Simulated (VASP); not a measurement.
NiF4, 5 atoms in the cell. Symmetry: Pm-3m, No. 221, cubic system. The conventional cell has a = 3.899 Å, b = 3.899 Å, c = 3.899 Å, α = 90.00°, β = 90.00°, γ = 90.00°. Within 3.6 Å of Ni (site symmetry m-3m) lie 20 F at 2.76 to 3.38 Å. F (site symmetry m-3m) has 6 F at 1.95 Å within 2.6 Å. F (site symmetry 4/mmm) has 2 F at 1.95 Å within 2.6 Å. The cell was generated, and may not be a known phase.

```yaml
Program: VASP 6.6.1
Task: single point
Functional: PBE
Potentials_or_basis: VASP PAW PBE potentials, release 64 (Ni, F)
Cutoff: 600 eV
k_mesh: 3 × 3 × 3
Occupations: gaussian, width 0.15 eV
Spin: collinear spin, ferromagnetic start
Starting_moments: "[2.0, 0.0, 0.0, 0.0, 0.0] μB"
Dipole_correction: no
Further_INCAR_settings: ALGO = Normal; EDIFF = 1e-06; NBANDS = 31
```

Potentials or basis: VASP PAW PBE potentials, release 64 (Ni, F).

Run with:

```bash
$ cat potpaw_PBE.64/Ni/POTCAR potpaw_PBE.64/F/POTCAR > POTCAR
$ mpirun -np 1 vasp_std > vasp.out
```

Hardware: 1 thread of Intel Xeon 8481C (shared host).

Problem. Estimate the wall time of this run.

Solution. It took 38 s on 1 thread of Intel Xeon 8481C (shared host), peak memory 0.2 GiB. Counts: scf iterations 22, k points 4.
